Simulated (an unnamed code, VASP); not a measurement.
GeSe in VASP and in the unnamed code

INCAR

```
  ALGO = Normal
  EDIFF = 1E-6
  ENCUT = 500
  GGA = PS
  GGA_COMPAT = False
  ISIF = 2
  ISMEAR = 0
  LASPH = True
  LCHARG = True
  LELF = True
  LREAL = False
  LVHAR = True
  LWAVE = False
  NBANDS = 50
  NELM = 120
  PREC = Accurate
  SIGMA = 0.02
```

File KPOINTS:

```
k-points
0
Gamma
  2 6 6
```

Contents of POSCAR:

```
GeSe
1.0
   10.7900000000      0.0000000000      0.0000000000
    0.0000000000      3.8200000000      0.0000000000
    0.0000000000      0.0000000000      4.3800000000
Ge Se
4 4
Direct
    0.1210000000      0.7500000000      0.8940000000
    0.6210000000      0.7500000000      0.6060000000
    0.3790000000      0.2500000000      0.3940000000
    0.8790000000      0.2500000000      0.1060000000
    0.8520000000      0.7500000000      0.4970000000
    0.3520000000      0.7500000000      0.0030000000
    0.6480000000      0.2500000000      0.9970000000
    0.1480000000      0.2500000000      0.5030000000
```

Input for the unnamed code:

```yaml
crystal:
  lattice:
    - [10.79, 0.0, 0.0]
    - [0.0, 3.82, 0.0]
    - [0.0, 0.0, 4.38]
  atoms:
    - { symbol: Ge, position: [0.121, 0.75, 0.894] }
    - { symbol: Ge, position: [0.621, 0.75, 0.606] }
    - { symbol: Ge, position: [0.379, 0.25, 0.394] }
    - { symbol: Ge, position: [0.879, 0.25, 0.106] }
    - { symbol: Se, position: [0.852, 0.75, 0.497] }
    - { symbol: Se, position: [0.352, 0.75, 0.003] }
    - { symbol: Se, position: [0.648, 0.25, 0.997] }
    - { symbol: Se, position: [0.148, 0.25, 0.503] }
basis:
  ecutwfc: 420
kpoints:
  mp_grid: { grid: [2, 6, 6] }
scf:
  occupations: { method: gaussian, width: 0.02 }
  n_extra_bands: 4
hamiltonian:
  xc: pbesol
  pseudopotentials: { kind: paw, paw: { folder: soft_1 } }
output:
  eigenvalues: true
  forces: true
  stress: true
```

Alike in both runs: task single point; functional PBEsol; k mesh 2 × 6 × 6; occupations gaussian, width 0.02 eV; no spin polarisation.

```csv
,VASP,unnamed code
version,VASP 6.6.1,unnamed code
potentials or method,"VASP PAW PBE potentials, release 64 (Ge_d, Se)","plane-wave PAW, scalar-relativistic"
plane-wave cutoff (eV),500,420
valence electrons in the cell,80,120
```

|  | VASP | unnamed code | unnamed code less VASP |
| --- | --- | --- | --- |
| gap on the k mesh at the Fermi level (eV) | 0.57 | 0.58 | +0.008 |
| pressure (GPa) | 0.0 | 0.0 | -0.06 |
| traceless stress, the component that is largest in VASP (GPa) | 0.71 | 0.70 | -0.012 |
| rms of the force components (eV/Å) | 0.094 | 0.089 | -0.0058 |

VASP's potentials were made for PBE, not for PBEsol, and the unnamed code warns of the same on its side. Atom by atom the forces differ by 0.010 eV/Å (rms over components). The functional is the same, so the differences come from potentials, cutoffs and numerics. VASP's potentials hold 80 valence electrons a cell and the unnamed code's 120, so a difference there can come from the potentials and not from the codes.

Time and hardware:

|  | VASP | unnamed code |
| --- | --- | --- |
| wall time | not given | 13 s |
| run on | 1 core | 4 threads |
| processor | virtual AMD Turin | Intel Xeon at 2.6 GHz (Ice Lake) |
| launch command | `mpirun -np 1 vasp_std > vasp.out` | `dft run input.yaml --threads 4 --pin off --max-ram 6144MiB --backend cpu --events-out ev --progress --plain --runs-dir out` |

Each run was timed once on a shared host, so it is rough. A time includes anything else that the run computed. The unnamed code was a development build.
